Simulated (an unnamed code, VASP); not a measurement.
TiO2: VASP beside the unnamed code

```xyz
12
Lattice="4.6371 0.0000 0.0000 0.0000 5.6144 0.0000 0.0000 0.0000 5.0267" Properties=species:S:1:pos:R:3 pbc="T T T"
Ti    2.3186    3.7588    3.7700
Ti    0.0000    4.6628    1.2567
Ti    2.3186    1.8556    1.2567
Ti    0.0000    0.9516    3.7700
O     3.3648    3.4805    0.4095
O     1.0463    4.9411    4.6172
O     3.5909    4.9411    2.9228
O     1.2723    3.4805    2.1039
O     3.3648    2.1339    2.9228
O     1.0463    0.6733    2.1039
O     3.5909    0.6733    0.4095
O     1.2723    2.1339    4.6172
```

Change from the starting cell: equal strain along all axes, cell held, atoms relaxed: +1.0 %.

Alike in both runs: functional PBE; k mesh 6 × 4 × 6; occupations gaussian, width 0.02 eV; no spin polarisation; Hubbard terms Ti d U = 4.0 eV.

The unnamed code relaxed the structure, and its values are those at the end. VASP's run is a single point on that final structure, the one shown.

|  | VASP | unnamed code |
| --- | --- | --- |
| version | VASP 6.6.1 | unnamed code |
| potentials or method | VASP PAW PBE potentials, release 64 (Ti_sv, O) | scalar-relativistic, plane waves, PAW |
| plane-wave cutoff (eV) | 520 | 420 |
| valence electrons in the cell | 96 | 96 |

The unnamed code gave:

* gap on the k mesh at the Fermi level (eV): 2.79
* least direct gap on the mesh (eV): 2.86
* pressure (GPa): -5.9
* rms of the force components (eV/Å): 0.001

Problem. Estimate VASP's values.

Solution. gap on the k mesh at the Fermi level (eV): 2.83; least direct gap on the mesh (eV): 2.89; pressure (GPa): -2.0; rms of the force components (eV/Å): 0.102.

The programs project onto different local orbitals, so the same U acts differently, and such runs can settle in different states. The unnamed code's warnings: stress scf threshold loose.

Time and hardware:

|  | VASP | unnamed code |
| --- | --- | --- |
| wall time | not given | 60 s |
| run on | 1 core | 2 threads |
| processor | Intel Xeon Platinum 8488C (Sapphire Rapids) | Arm Neoverse V2 |
| launch command | `mpirun -np 1 vasp_std > vasp.out` | `dft run input.yaml --threads 2 --pin off --max-ram 5120MiB --backend cpu --events-out ev --progress --plain --runs-dir out` |

Each run was timed once on a host shared with other jobs, which can slow it. The unnamed code's time covers its whole relaxation, of 5 steps. The unnamed code was a development build. These times show the scale of the cost.
